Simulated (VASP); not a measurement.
# CsH in VASP: a series of runs

CsH is run at these levels: r2SCAN; tasks: single point.

All numbers are computed with VASP 6.6.1; they aren't measurements. Logs are shortened: lines on timing, memory, paths and dates and some standing lists are left out, and cuts for length are marked.

**1. The cell of the first run**

It takes space group P4/mmm (No. 123, tetragonal). Conventional cell: a = 3.818 Å, b = 3.818 Å, c = 3.799 Å, α = 90.00°, β = 90.00°, γ = 90.00°. Within 4.3 Å of Cs (site symmetry 4/mmm) lie 8 H at 3.30 Å and 6 Cs at 3.80 to 3.82 Å. Within 4.3 Å of H (site symmetry 4/mmm) lie 8 Cs at 3.30 Å and 6 H at 3.80 to 3.82 Å.

**2. Single point, r2SCAN (z stretched by -0.5 %, x and y held)**

The input, POSCAR:

```
CsH
1.0
    3.8184085400      0.0000000000      0.0000000000
    0.0000000000      3.8184085400      0.0000000000
    0.0000000000      0.0000000000      3.7993164973
Cs H
1 1
Direct
    0.0000000000      0.0000000000      0.0000000000
    0.5000000000      0.5000000000      0.5000000000
```

The input, INCAR.step1:

```
SYSTEM = CsH
ALGO = Normal ; EDIFF = 1E-5
ENCUT = 550 ; GGA = PE
GGA_COMPAT = .FALSE. ; ISMEAR = 0
LASPH = .TRUE. ; LCHARG = .FALSE.
LREAL = .FALSE. ; LWAVE = .TRUE.
NBANDS = 12 ; NELM = 120
PREC = Accurate ; SIGMA = 0.01
```

The input, INCAR.step2:

```
SYSTEM = CsH
ALGO = Normal ; EDIFF = 1E-6
ENCUT = 550 ; GGA_COMPAT = .FALSE.
ISIF = 2 ; ISMEAR = 0
ISTART = 1 ; LASPH = .TRUE.
LCHARG = .FALSE. ; LMIXTAU = .TRUE.
LREAL = .FALSE. ; LWAVE = .FALSE.
METAGGA = R2SCAN ; NBANDS = 12
NELM = 120 ; PREC = Accurate
SIGMA = 0.01
```

The input, KPOINTS:

```
k-points
0
G
  6 6 6
  0 0 0
```

Potentials or basis: VASP PAW PBE potentials, release 64 (Cs_sv, H).

Command:

```bash
cat potpaw_PBE.64/Cs_sv/POTCAR potpaw_PBE.64/H/POTCAR > POTCAR
cp INCAR.step1 INCAR
mpirun -np 1 vasp_std > vasp.out
cp INCAR.step2 INCAR
mpirun -np 1 vasp_std > vasp.out
```

OUTCAR:

```text
SYSTEM = CsH
   EDIFF = 1E-6
   ENCUT = 550
   ISIF = 2
   ISMEAR = 0
   ISTART = 1
   LASPH = .TRUE.
   LREAL = .FALSE.
   METAGGA = R2SCAN
   NELM = 120
   PREC = Accurate

 ion  position               nearest neighbor table
   1  0.000  0.000  0.000-
   2  0.500  0.500  0.500-

  LATTYP: Found a simple tetragonal cell.
 ALAT       =     3.8184085400
 C/A-ratio  =     0.9950000000

  Lattice vectors:

 A1 = (   3.8184085400,   0.0000000000,   0.0000000000)
 A2 = (   0.0000000000,   3.8184085400,   0.0000000000)
 A3 = (   0.0000000000,   0.0000000000,   3.7993164973)

Analysis of symmetry for initial positions (statically):
=====================================================================
 Subroutine PRICEL returns:
 Original cell was already a primitive cell.

 Routine SETGRP: Setting up the symmetry group for a
 simple tetragonal supercell.

 Subroutine GETGRP returns: Found 16 space group operations
 (whereof 16 operations were pure point group operations)
 out of a pool of 16 trial point group operations.

The static configuration has the point symmetry D_4h.

Analysis of symmetry for dynamics (positions and initial velocities):
=====================================================================
 Subroutine PRICEL returns:
 Original cell was already a primitive cell.

 Routine SETGRP: Setting up the symmetry group for a
 simple tetragonal supercell.

 Subroutine GETGRP returns: Found 16 space group operations
 (whereof 16 operations were pure point group operations)
 out of a pool of 16 trial point group operations.

The dynamic configuration has the point symmetry D_4h.

 Subroutine INISYM returns: Found 16 space group operations
 (whereof 16 operations are pure point group operations),
 and found     1 'primitive' translations

----------------------------------------------------------------------------------------

                                     Primitive cell

  volume of cell :      55.3950

  direct lattice vectors                    reciprocal lattice vectors
     3.818408540  0.000000000  0.000000000     0.261889211  0.000000000  0.000000000
     0.000000000  3.818408540  0.000000000     0.000000000  0.261889211  0.000000000
     0.000000000  0.000000000  3.799316497     0.000000000  0.000000000  0.263205237

  length of vectors
     3.818408540  3.818408540  3.799316497     0.261889211  0.261889211  0.263205237

  position of ions in fractional coordinates (direct lattice)
     0.000000000  0.000000000  0.000000000
[... 88 lines left out ...]
   PSTRESS=    0.0 pullay stress
   NELECT =      10.0000    total number of electrons
   NUPDOWN=      -1.0000    fix difference up-down
   EMIN   =  10.00;   EMAX   =-10.00  energy-range for DOS
   EFERMI =   0.00;   METHOD = LEGACY
   ISMEAR =     0;   SIGMA  =   0.01  broadening in eV -4-tet -1-fermi 0-gaus
   EFERMI_NEDOS =   21; number of points for ismear=-14 and -15
   IALGO  =     38    algorithm
   IMIX   =      4    mixing-type and parameters
     AMIX     =   0.40;   BMIX     =  1.00
     AMIX_MAG =   1.60;   BMIX_MAG =  1.00
  volume/ion in A,a.u.               =      27.70       186.91
  Fermi-wavevector in a.u.,A,eV,Ry     =   0.925234  1.748438 11.647366  0.856057
  Thomas-Fermi vector in A             =   2.051066
   LORBIT       =      0    0 simple, 1 ext, 2 COOP (PROOUT), +10 PAW based schemes
   METAGGA = R2SCAN    functional components
   LHFCALC =     F    Hartree Fock is set to
   AEXX    =    0.0000 exact exchange contribution
   IVDW    =     0    specifies the selected vdW correction
   LEPSILON=     F    determine dielectric tensor
   LRPA    =     F    only Hartree local field effects (RPA)
 non-spin polarized calculation
 Gauss-broadening in eV      SIGMA  =   0.01
  energy-cutoff  :      550.00
  volume of cell :       55.39
 maximum number of plane-waves:      1640
 NGX is ok and might be reduce to    30

 number of electron      10.0000003 magnetization

 Free energy of the ion-electron system (eV)
  ---------------------------------------------------
  ext. energy  EPLUGINS =         0.00000000
  ---------------------------------------------------
  free energy    TOTEN  =       -28.95640118 eV

  energy without entropy =      -28.95640118  energy(sigma->0) =      -28.95640118

 E-fermi :   0.5501     XC(G=0):  -8.2944

 val. band max:        0.4931903863   @ k =   0.5000   0.5000   0.5000
 cond. band min:       3.6300561391   @ k =   0.5000   0.5000   0.5000
 fundamental gap:      3.1368657529
 Fermi energy:         0.5501046658

 k-point     1 :       0.0000    0.0000    0.0000
  band No.  band energies     occupation
      1     -21.9875      2.00000
      2      -7.6747      2.00000
      3      -7.6747      2.00000
      4      -7.6517      2.00000
      5      -1.4079      2.00000
      6       4.2985      0.00000
      7       4.3044      0.00000
      8       8.5117      0.00000
      9      10.4714      0.00000
     10      10.5147      0.00000
     11      10.5147      0.00000
     12      11.6121      0.00000
[... 331 lines left out ...]
 k-point    24 :       0.5000    0.0000    0.3333
  band No.  band energies     occupation
      1     -21.7027      2.00000
      2      -8.9613      2.00000
      3      -8.5961      2.00000
      4      -7.4105      2.00000
      5      -0.4773      2.00000
      6       5.0587      0.00000
      7       6.7073      0.00000
      8       7.5007      0.00000
      9       7.7661      0.00000
     10       8.5374      0.00000
     11       9.2302      0.00000
     12      11.5918      0.00000

 [... further k-points ...]

------------------------ aborting loop because EDIFF is reached ----------------------------------------

  FORCE on cell =-STRESS in cart. coord.  units (eV):
  Direction    XX          YY          ZZ          XY          YZ          ZX
  --------------------------------------------------------------------------------------
  -------------------------------------------------------------------------------------
  Total        0.0076747      0.0076747      0.0861869      0.0000000      0.0000000      0.0000000
  in kB        0.2219746      0.2219746      2.4927670      0.0000000      0.0000000      0.0000000
  external PRESSURE =       0.9789054 kB  Pullay stress =       0.0000000 kB

 VOLUME and BASIS-vectors are now :
 -----------------------------------------------------------------------------
  energy-cutoff  :      550.00
  volume of cell :       55.39
      direct lattice vectors                 reciprocal lattice vectors
     3.818408540  0.000000000  0.000000000     0.261889211  0.000000000  0.000000000
     0.000000000  3.818408540  0.000000000     0.000000000  0.261889211  0.000000000
     0.000000000  0.000000000  3.799316497     0.000000000  0.000000000  0.263205237

 POSITION                                       TOTAL-FORCE (eV/Angst)
 -----------------------------------------------------------------------------------
      0.00000      0.00000      0.00000         0.000000      0.000000      0.000000
      1.90920      1.90920      1.89966         0.000000      0.000000      0.000000
 -----------------------------------------------------------------------------------
    total drift:                                0.000000      0.000000     -0.000000

  FREE ENERGIE OF THE ION-ELECTRON SYSTEM (eV)
  ---------------------------------------------------
  free  energy   TOTEN  =       -28.9564011834 eV

  energy  without entropy=      -28.9564011834  energy(sigma->0) =      -28.95640118
```

OSZICAR.step1:

```text
N       E                     dE             d eps       ncg     rms          rms(c)
DAV:   1     0.434842405375E+02    0.43484E+02   -0.43213E+03   960   0.726E+02
DAV:   2    -0.197570789423E+01   -0.45460E+02   -0.42867E+02  1176   0.116E+02
DAV:   3    -0.518441716790E+01   -0.32087E+01   -0.32038E+01  1236   0.331E+01
DAV:   4    -0.520523839463E+01   -0.20821E-01   -0.20820E-01  1096   0.309E+00
DAV:   5    -0.520530735202E+01   -0.68957E-04   -0.68957E-04  1212   0.188E-01    0.352E+00
DAV:   6    -0.456936906888E+01    0.63594E+00   -0.63387E-01  1072   0.284E+00    0.144E+00
DAV:   7    -0.443298320950E+01    0.13639E+00   -0.57398E-01  1080   0.269E+00    0.587E-01
DAV:   8    -0.445110554095E+01   -0.18122E-01   -0.65388E-02  1028   0.981E-01    0.367E-01
DAV:   9    -0.444405396374E+01    0.70516E-02   -0.12299E-02  1084   0.411E-01    0.598E-02
DAV:  10    -0.444410828611E+01   -0.54322E-04   -0.13506E-03  1048   0.144E-01    0.215E-02
DAV:  11    -0.444411740463E+01   -0.91185E-05   -0.21111E-05  1176   0.250E-02
   1 F= -.44441174E+01 E0= -.44441174E+01  d E =-.151011E-15
```

Run time: 2.6 min. Hardware: 1 thread of Intel Xeon (Emerald Rapids), shared host; peak memory 0.18 GiB.

Results:

| Quantity | Value |
| --- | --- |
| Free energy | -28.9564 eV |
| Pressure | 0.1 GPa |
| Band gap on the k mesh | 3.14 eV |

Stress tensor (GPa, compression positive):
```
0.02 0.00 0.00
0.00 0.02 0.00
0.00 0.00 0.25
```

Levels at points of the mesh, in eV from the valence-band top:
```
           k point  band 1  band 2  band 3  band 4  band 5  band 6  band 7  band 8  band 9  band 10
(0.00, 0.00, 0.00)  -22.48   -8.17   -8.17   -8.14   -1.90    3.81    3.81    8.02    9.98    10.02
(0.50, 0.00, 0.00)  -22.32   -9.69   -8.01   -7.99   -0.24    3.22    4.60    6.59    6.66    10.43
(0.50, 0.50, 0.00)  -22.16   -9.38   -9.38   -7.85   -1.24    4.99    6.91    7.45    7.45     7.63
(0.00, 0.00, 0.50)  -22.31   -9.72   -8.01   -8.01   -0.24    3.23    4.62    6.58    6.58    10.39
(0.50, 0.00, 0.50)  -22.15   -9.40   -9.37   -7.87   -1.23    5.02    6.84    7.45    7.46     7.55
(0.50, 0.50, 0.50)  -22.00   -9.18   -9.14   -9.14    0.00    3.14    3.14    3.17   12.26    12.32
```

Caveat: the cell differs from its parent crystal (z stretched by -0.5 %, x and y held); the PAW data sets were made with another functional, which shifts forces and pressure a little; spin-orbit coupling is left out, which moves the levels of the heavy elements.

**3. Single point, r2SCAN**

This run uses another cell than the first one, of 28.26 Å³/atom.

The input, POSCAR:

```
CsH
1.0
    3.8375005827      0.0000000000      0.0000000000
    0.0000000000      3.8375005827      0.0000000000
    0.0000000000      0.0000000000      3.8375005827
Cs H
1 1
Direct
    0.0000000000      0.0000000000      0.0000000000
    0.5000000000      0.5000000000      0.5000000000
```

The input, INCAR.step1:

```
PREC = Accurate
ENCUT = 550
ISMEAR = 0
SIGMA = 0.01
LREAL = False
LASPH = True
NELM = 120
NBANDS = 12
GGA = PE
ALGO = Normal
EDIFF = 1E-5
LWAVE = True
LCHARG = False
GGA_COMPAT = False
```

The input, INCAR.step2:

```
PREC = Accurate
ENCUT = 550
EDIFF = 1E-6
ISMEAR = 0
SIGMA = 0.01
LREAL = False
LASPH = True
NELM = 120
ALGO = Normal
ISIF = 2
LWAVE = False
LCHARG = False
METAGGA = R2SCAN
LMIXTAU = True
NBANDS = 12
ISTART = 1
GGA_COMPAT = False
```

The input, KPOINTS:

```
regular mesh
0
Gamma
  6 6 6
```

Potentials or basis: VASP PAW PBE potentials, release 64 (Cs_sv, H).

Command:

```bash
cat potpaw_PBE.64/Cs_sv/POTCAR potpaw_PBE.64/H/POTCAR > POTCAR
cp INCAR.step1 INCAR
mpirun -np 1 vasp_std > vasp.out
cp INCAR.step2 INCAR
mpirun -np 1 vasp_std > vasp.out
```

Wall time 67 s (1 thread of AMD EPYC (Zen 4), shared host); peak memory 0.14 GiB.

The run converged. Its results:

| Property | Result |
| --- | --- |
| Free energy | -28.9564 eV |
| Pressure | -0.2 GPa |
| Band gap on the k mesh | 3.16 eV |

Levels at points of the mesh, in eV from the valence-band top:
```csv
k point,band 2,band 3,band 4,band 5,band 6,band 7,band 8,band 9
"(0.00, 0.00, 0.00)",-8.21,-8.21,-8.21,-1.89,3.80,3.80,7.85,9.88
"(0.50, 0.00, 0.00)",-9.68,-8.07,-8.07,-0.27,3.17,4.58,6.56,6.56
"(0.50, 0.50, 0.00)",-9.38,-9.38,-7.93,-1.20,4.95,6.79,7.34,7.34
"(0.50, 0.50, 0.50)",-9.17,-9.17,-9.17,0.00,3.16,3.16,3.16,12.11
```

Caveat: the PAW data sets were made with another functional, which shifts forces and pressure a little; spin-orbit coupling is left out, which moves the levels of the heavy elements. A k mesh can miss the band edges.

**4. Single point, r2SCAN (equal xy, yz and zx engineering shears of +0.5 %)**

The input, POSCAR:

```
CsH
1.0
    3.8184085400      0.0095460214      0.0095460214
    0.0095460214      3.8184085400      0.0095460214
    0.0095460214      0.0095460214      3.8184085400
Cs H
1 1
Direct
    0.0000000000      0.0000000000      0.0000000000
    0.5000000000      0.5000000000      0.5000000000
```

The input, INCAR.step1:

```
ALGO = Normal
EDIFF = 1E-5
ENCUT = 550
GGA = PE
GGA_COMPAT = F
ISMEAR = 0
LASPH = T
LCHARG = F
LREAL = F
LWAVE = T
NBANDS = 12
NELM = 120
PREC = Accurate
SIGMA = 0.01
```

The input, INCAR.step2:

```
ALGO = Normal
EDIFF = 1E-6
ENCUT = 550
GGA_COMPAT = F
ISIF = 2
ISMEAR = 0
ISTART = 1
LASPH = T
LCHARG = T
LELF = T
LMIXTAU = T
LREAL = F
LVHAR = T
LWAVE = F
METAGGA = R2SCAN
NBANDS = 12
NELM = 120
PREC = Accurate
SIGMA = 0.01
```

The input, KPOINTS:

```
k-points
0
Gamma
  6 6 6
```

Command:

```bash
cat potpaw_PBE.64/Cs_sv/POTCAR potpaw_PBE.64/H/POTCAR > POTCAR
cp INCAR.step1 INCAR
mpirun -np 1 vasp_std > vasp.out
cp INCAR.step2 INCAR
mpirun -np 1 vasp_std > vasp.out
```

It took 65 s on 1 thread of Intel Xeon (Emerald Rapids), shared host; peak memory 0.18 GiB.

The run converged. Its results:

```yaml
Free_energy: -28.9566 eV
Pressure: 0.0 GPa
Band_gap_on_the_k_mesh: 3.12 eV
```

Levels at points of the mesh, in eV from the valence-band top:
```csv
k point,band 1,band 2,band 3,band 4,band 5,band 6,band 7,band 8,band 9,band 10
"(0.00, 0.00, 0.00)",-22.48,-8.17,-8.17,-8.17,-1.90,3.81,3.81,7.97,9.97,9.97
"(0.50, 0.00, 0.00)",-22.32,-9.70,-8.02,-8.02,-0.25,3.21,4.60,6.59,6.61,10.40
"(0.50, 0.50, 0.00)",-22.17,-9.39,-9.38,-7.88,-1.23,4.99,6.84,7.40,7.45,7.56
"(0.50, 0.50, 0.50)",-22.02,-9.17,-9.15,-9.15,0.00,3.12,3.17,3.17,12.24,12.24
```

Caveat: the cell differs from its parent crystal (equal xy, yz and zx engineering shears of +0.5 %); the PAW data sets were made with another functional, which shifts forces and pressure a little; spin-orbit coupling is left out, which moves the levels of the heavy elements. A k mesh can miss the band edges.

**5. The runs side by side**

```csv
cell,gap on the mesh (eV),pressure (GPa)
"a = 3.818, b = 3.818, c = 3.799 Å, 2 atoms",3.14,0.1
"a = 3.838 Å, 2 atoms",3.16,-0.2
"a = 3.818 Å, angles 89.7°, 2 atoms",3.12,0.0
```

Alike in all rows: task single point; level r2SCAN; potentials or basis VASP PAW PBE potentials, release 64 (Cs_sv, H); no spin polarisation; k mesh 6 × 6 × 6; cutoff (eV) 550; smearing gaussian 0.01 eV.

Caveats: the PAW data sets were made with another functional, which shifts forces and pressure a little; spin-orbit coupling is left out, which moves the levels of the heavy elements.

Absolute energies hang on the potentials; compare differences alone.
